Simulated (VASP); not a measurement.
# ThGa2 (P6/mmm) in VASP: single point with LDA

Aim: the single point of ThGa2 with LDA.

Program: VASP 6.6.1. These are calculated values, not measurements. Logs are shortened: lines on timing, memory, paths and dates and some standing lists are left out, and cuts for length are marked.

**1. The cell of the first run**

The structure is hexagonal, space group P6/mmm (No. 191). Conventional cell: a = 4.249 Å, b = 4.249 Å, c = 4.253 Å, α = 90.00°, β = 90.00°, γ = 120.00°. Within 4.3 Å of Th (site symmetry 6/mmm) lie 12 Ga at 3.25 Å and 8 Th at 4.25 Å. Ga (site symmetry -6m2) has 3 Ga at 2.45 Å and 6 Th at 3.25 Å within 3.3 Å.

**2. Single point, LDA**

INCAR reads:

```
  PREC = Accurate
  ENCUT = 520
  EDIFF = 1E-6
  ISMEAR = -1
  SIGMA = 0.05
  LREAL = False
  LASPH = True
  NELM = 100
  ALGO = Normal
  ISIF = 2
  LWAVE = False
  LCHARG = False
  NBANDS = 26
```

KPOINTS reads:

```
Automatic mesh
0
Gamma
  7 7 6
```

POSCAR reads:

```
ThGa2
1.0
    4.2490000000      0.0000000000      0.0000000000
   -2.1245000000      3.6797420000      0.0000000000
    0.0000000000      0.0000000000      4.2530000000
Th Ga
1 2
Direct
    0.0000000000      0.0000000000      0.0000000000
    0.3333333333      0.6666666667      0.5000000000
    0.6666666667      0.3333333333      0.5000000000
```

Potentials or basis: VASP PAW LDA potentials, release 64 (Th, Ga_d).

Started as:

```bash
$ cat potpaw_LDA.64/Th/POTCAR potpaw_LDA.64/Ga_d/POTCAR > POTCAR
$ mpirun -np 1 vasp_std > vasp.out
```

OUTCAR:

```text
PREC = Accurate
   ENCUT = 520
   EDIFF = 1E-6
   ISMEAR = -1
   LREAL = False
   LASPH = True
   NELM = 100
   ISIF = 2

 ion  position               nearest neighbor table
   1  0.000  0.000  0.000-   2 3.25   3 3.25   2 3.25   3 3.25   3 3.25   3 3.25   2 3.25   2 3.25
                             3 3.25   3 3.25   2 3.25   2 3.25
   2  0.333  0.667  0.500-   3 2.45   3 2.45   3 2.45   1 3.25   1 3.25   1 3.25   1 3.25   1 3.25
                             1 3.25
   3  0.667  0.333  0.500-   2 2.45   2 2.45   2 2.45   1 3.25   1 3.25   1 3.25   1 3.25   1 3.25
                             1 3.25

  LATTYP: Found a hexagonal cell.
 ALAT       =     4.2490000000
 C/A-ratio  =     1.0009413980

  Lattice vectors:

 A1 = (   4.2490000000,   0.0000000000,   0.0000000000)
 A2 = (  -2.1245000000,   3.6797420000,   0.0000000000)
 A3 = (   0.0000000000,   0.0000000000,   4.2530000000)

Analysis of symmetry for initial positions (statically):
=====================================================================
 Subroutine PRICEL returns:
 Original cell was already a primitive cell.

 Routine SETGRP: Setting up the symmetry group for a
 hexagonal supercell.

 Subroutine GETGRP returns: Found 24 space group operations
 (whereof 24 operations were pure point group operations)
 out of a pool of 24 trial point group operations.

The static configuration has the point symmetry D_6h.

Analysis of symmetry for dynamics (positions and initial velocities):
=====================================================================
 Subroutine PRICEL returns:
 Original cell was already a primitive cell.

 Routine SETGRP: Setting up the symmetry group for a
 hexagonal supercell.

 Subroutine GETGRP returns: Found 24 space group operations
 (whereof 24 operations were pure point group operations)
 out of a pool of 24 trial point group operations.

The dynamic configuration has the point symmetry D_6h.

 Subroutine INISYM returns: Found 24 space group operations
 (whereof 24 operations are pure point group operations),
 and found     1 'primitive' translations

----------------------------------------------------------------------------------------

                                     Primitive cell

  volume of cell :      66.4966

  direct lattice vectors                    reciprocal lattice vectors
     4.249000000  0.000000000  0.000000000     0.235349494  0.135879092  0.000000000
    -2.124500000  3.679742000  0.000000000     0.000000000  0.271758183  0.000000000
     0.000000000  0.000000000  4.253000000     0.000000000  0.000000000  0.235128145

  length of vectors
     4.249000000  4.249000051  4.253000000     0.271758186  0.271758183  0.235128145

  position of ions in fractional coordinates (direct lattice)
     0.000000000  0.000000000  0.000000000
     0.333333333  0.666666667  0.500000000
     0.666666667  0.333333333  0.500000000

  ion indices of the primitive-cell ions
   primitive index   ion index
                 1           1
                 2           2
                 3           3

----------------------------------------------------------------------------------------

 KPOINTS: Automatic mesh

Automatic generation of k-mesh.
 Grid dimensions read from file:
 generate k-points for:    7    7    6

 Generating k-lattice:

  Cartesian coordinates                     Fractional coordinates (reciprocal lattice)
     0.033621356  0.019411299  0.000000000     0.142857143  0.000000000  0.000000000
     0.000000000  0.038822598  0.000000000     0.000000000  0.142857143  0.000000000
     0.000000000  0.000000000  0.039188024     0.000000000  0.000000000  0.166666667

  Length of vectors
     0.038822598  0.038822598  0.039188024

  Shift w.r.t. Gamma in fractional coordinates (k-lattice)
     0.000000000  0.000000000  0.000000000

 Subroutine IBZKPT returns following result:
 ===========================================

 Found     32 irreducible k-points:

 Following reciprocal coordinates:
            Coordinates               Weight
  0.000000  0.000000  0.000000      1.000000
  0.142857 -0.000000  0.000000      6.000000
  0.285714 -0.000000  0.000000      6.000000
  0.428571  0.000000  0.000000      6.000000
  0.142857  0.142857  0.000000      6.000000
  0.285714  0.142857  0.000000     12.000000
[... 16 lines left out ...]
  0.428571  0.142857  0.333333     12.000000
  0.285714  0.285714  0.333333     12.000000
 [... further k-points ...]
   k-points           NKPTS =     32   k-points in BZ     NKDIM =     32   number of bands    NBANDS=     26
   number of dos      NEDOS =    301   number of ions     NIONS =      3
   total plane-waves  NPLWV =  32768
   dimension x,y,z NGX =    32 NGY =   32 NGZ =   32
   dimension x,y,z NGXF=    64 NGYF=   64 NGZF=   64
   ions per type =               1   2
   NGX,Y,Z   is equivalent  to a cutoff of  12.52, 12.52, 12.51 a.u.
   NGXF,Y,Z  is equivalent  to a cutoff of  25.04, 25.04, 25.02 a.u.
 SYSTEM =  unknown system
   PREC   = accura    normal or accurate (medium, high low for compatibility)
   ISTART =      0    job   : 0-new  1-cont  2-samecut
   ICHARG =      2    charge: 1-file 2-atom 10-const
   ISPIN  =      1    spin polarized calculation?
   LNONCOLLINEAR =      F non collinear calculations
   LSORBIT =      F    spin-orbit coupling
   LASPH  =      T    aspherical Exc in radial PAW
   ENCUT  =  520.0 eV  38.22 Ry    6.18 a.u.   7.90  7.90  7.91*2*pi/ulx,y,z
   NELM   =    100;   NELMIN=  2; NELMDL= -5     # of ELM steps
   EDIFF  = 0.1E-05   stopping-criterion for ELM
   LREAL  =      F    real-space projection
   EDIFFG = 0.1E-04   stopping-criterion for IOM
   NSW    =      0    number of steps for IOM
   IBRION =     -1    ionic relax: 0-MD 1-quasi-New 2-CG
   NFREE  =      0    steps in history (QN), initial steepest desc. (CG)
   ISIF   =      2    stress and relaxation
   ISYM   =      2    0-nonsym 1-usesym 2-fastsym
   POTIM  = 0.5000    time-step for ionic-motion
   TEBEG  =    0.0;   TEEND  =   0.0 temperature during run
   PSTRESS=    0.0 pullay stress
   NELECT =      38.0000    total number of electrons
   NUPDOWN=      -1.0000    fix difference up-down
   EMIN   =  10.00;   EMAX   =-10.00  energy-range for DOS
   EFERMI =   0.00;   METHOD = LEGACY
   ISMEAR =    -1;   SIGMA  =   0.05  broadening in eV -4-tet -1-fermi 0-gaus
   EFERMI_NEDOS =   21; number of points for ismear=-14 and -15
   IALGO  =     38    algorithm
   IMIX   =      4    mixing-type and parameters
     AMIX     =   0.40;   BMIX     =  1.00
     AMIX_MAG =   1.60;   BMIX_MAG =  1.00
  volume/ion in A,a.u.               =      22.17       149.58
  Fermi-wavevector in a.u.,A,eV,Ry     =   1.358531  2.567251 25.110999  1.845606
  Thomas-Fermi vector in A             =   2.485356
   LORBIT       =      0    0 simple, 1 ext, 2 COOP (PROOUT), +10 PAW based schemes
   GGA     = CA    functional components
   LHFCALC =     F    Hartree Fock is set to
   AEXX    =    0.0000 exact exchange contribution
   IVDW    =     0    specifies the selected vdW correction
   LEPSILON=     F    determine dielectric tensor
   LRPA    =     F    only Hartree local field effects (RPA)
 non-spin polarized calculation
  energy-cutoff  :      520.00
  volume of cell :       66.50
 maximum number of plane-waves:      1807
 NGX is ok and might be reduce to    32
   NGX = 15   NGY = 15   NGZ = 15

 number of electron      38.0000010 magnetization

 Free energy of the ion-electron system (eV)
  ---------------------------------------------------
  ext. energy  EPLUGINS =         0.00000000
  ---------------------------------------------------
  free energy    TOTEN  =       -17.40134745 eV

  energy without entropy =      -17.39536208  energy(sigma->0) =      -17.39835477

 E-fermi :   6.7196     XC(G=0): -11.4036

 val. band max:        6.6748897521   @ k =   0.0000   0.0000   0.1667
 cond. band min:       6.7865039077   @ k =   0.1429   0.1429   0.1667
 fundamental gap:      0.1116141556
 Fermi energy:         6.7196079258

 k-point     1 :       0.0000    0.0000    0.0000
  band No.  band energies     occupation
      1     -33.0307      2.00000
      2     -10.9651      2.00000
      3     -10.7745      2.00000
      4     -10.7745      2.00000
      5      -8.3116      2.00000
      6      -8.2607      2.00000
[... 18 lines left out ...]
     25       9.0809      0.00000
     26       9.6494      0.00000

 k-point     2 :       0.1429   -0.0000    0.0000
  band No.  band energies     occupation
      1     -33.0275      2.00000
      2     -10.9588      2.00000
      3     -10.8729      2.00000
      4     -10.7919      2.00000
      5      -8.3273      2.00000
      6      -8.3093      2.00000
[... 18 lines left out ...]
     25       9.0760      0.00000
     26       9.1505      0.00000

 k-point     3 :       0.2857   -0.0000    0.0000
  band No.  band energies     occupation
      1     -33.0204      2.00000
      2     -11.0802      2.00000
      3     -10.9452      2.00000
      4     -10.8307      2.00000
      5      -8.4007      2.00000
      6      -8.3799      2.00000
[... 18 lines left out ...]
     25       8.9585      0.00000
     26       9.1675      0.00000

 k-point     4 :       0.4286    0.0000    0.0000
  band No.  band energies     occupation
      1     -33.0147      2.00000
      2     -11.2350      2.00000
      3     -10.9348      2.00000
      4     -10.8617      2.00000
      5      -8.4529      2.00000
      6      -8.4212      2.00000
[... 18 lines left out ...]
     25       8.9047      0.00000
     26       9.0940      0.00000
[... 496 lines left out ...]
      1     -33.0094      2.00000
      2     -11.2002      2.00000
      3     -11.0969      2.00000
      4     -10.8846      2.00000
      5      -8.4607      2.00000
      6      -8.3656      2.00000
[... 18 lines left out ...]
     25       8.8044      0.00000
     26       8.8484      0.00000

 k-point    23 :       0.4286    0.1429    0.3333
  band No.  band energies     occupation
      1     -33.0067      2.00000
      2     -11.1761      2.00000
      3     -11.1590      2.00000
      4     -10.9150      2.00000
      5      -8.4798      2.00000
      6      -8.3774      2.00000
[... 18 lines left out ...]
     25       8.7875      0.00000
     26       8.8870      0.00000

 k-point    24 :       0.2857    0.2857    0.3333
  band No.  band energies     occupation
      1     -33.0060      2.00000
      2     -11.1724      2.00000
      3     -11.1032      2.00000
      4     -10.9955      2.00000
      5      -8.4970      2.00000
      6      -8.3327      2.00000
[... 18 lines left out ...]
     25       8.7203      0.00000
     26       8.8785      0.00000

 [... further k-points ...]

------------------------ aborting loop because EDIFF is reached ----------------------------------------

  FORCE on cell =-STRESS in cart. coord.  units (eV):
  Direction    XX          YY          ZZ          XY          YZ          ZX
  --------------------------------------------------------------------------------------
  -------------------------------------------------------------------------------------
  Total       -2.0968187     -2.0968187     -1.9647458      0.0000000     -0.0000000      0.0000000
  in kB      -50.5210040    -50.5210057    -47.3388254      0.0000000     -0.0000000      0.0000000
  external PRESSURE =     -49.4602784 kB  Pullay stress =       0.0000000 kB

 VOLUME and BASIS-vectors are now :
 -----------------------------------------------------------------------------
  energy-cutoff  :      520.00
  volume of cell :       66.50
      direct lattice vectors                 reciprocal lattice vectors
     4.249000000  0.000000000  0.000000000     0.235349494  0.135879092  0.000000000
    -2.124500000  3.679742000  0.000000000     0.000000000  0.271758183  0.000000000
     0.000000000  0.000000000  4.253000000     0.000000000  0.000000000  0.235128145

 POSITION                                       TOTAL-FORCE (eV/Angst)
 -----------------------------------------------------------------------------------
      0.00000      0.00000      0.00000         0.000000      0.000000      0.000000
     -0.00000      2.45316      2.12650        -0.000000      0.000000      0.000000
      2.12450      1.22658      2.12650         0.000000     -0.000000      0.000000
 -----------------------------------------------------------------------------------
    total drift:                                0.000000      0.000000     -0.000000

  FREE ENERGIE OF THE ION-ELECTRON SYSTEM (eV)
  ---------------------------------------------------
  free  energy   TOTEN  =       -17.4013474525 eV

  energy  without entropy=      -17.3953620812  energy(sigma->0) =      -17.39835477
```

It took 20 s on 1 thread of Intel Xeon 6975P-C (Granite Rapids), shared host; peak memory 0.19 GiB.

What came out:

| Item | Value |
| --- | --- |
| Free energy | -17.4013 eV |
| Pressure | -4.9 GPa |
| Band gap on the k mesh | zero (bands 19 and 20 overlap by 0.67 eV) |

Levels at points of the mesh, in eV from the Fermi level:
```csv
k point,band 15,band 16,band 17,band 18,band 19,band 20,band 21,band 22,band 23,band 24
"(0.00, 0.00, 0.00)",-9.95,-1.51,-1.51,-1.21,-0.55,-0.47,1.21,1.21,1.72,1.72
"(0.00, 0.00, 0.50)",-8.27,-4.60,-0.60,-0.60,0.13,0.13,0.75,1.00,1.00,1.35
```

Caveat: the cell stands under tension; spin-orbit coupling is left out, which moves the levels of the heavy elements.

The gap in the log of VASP goes by the Fermi energy; the results here count the filled bands.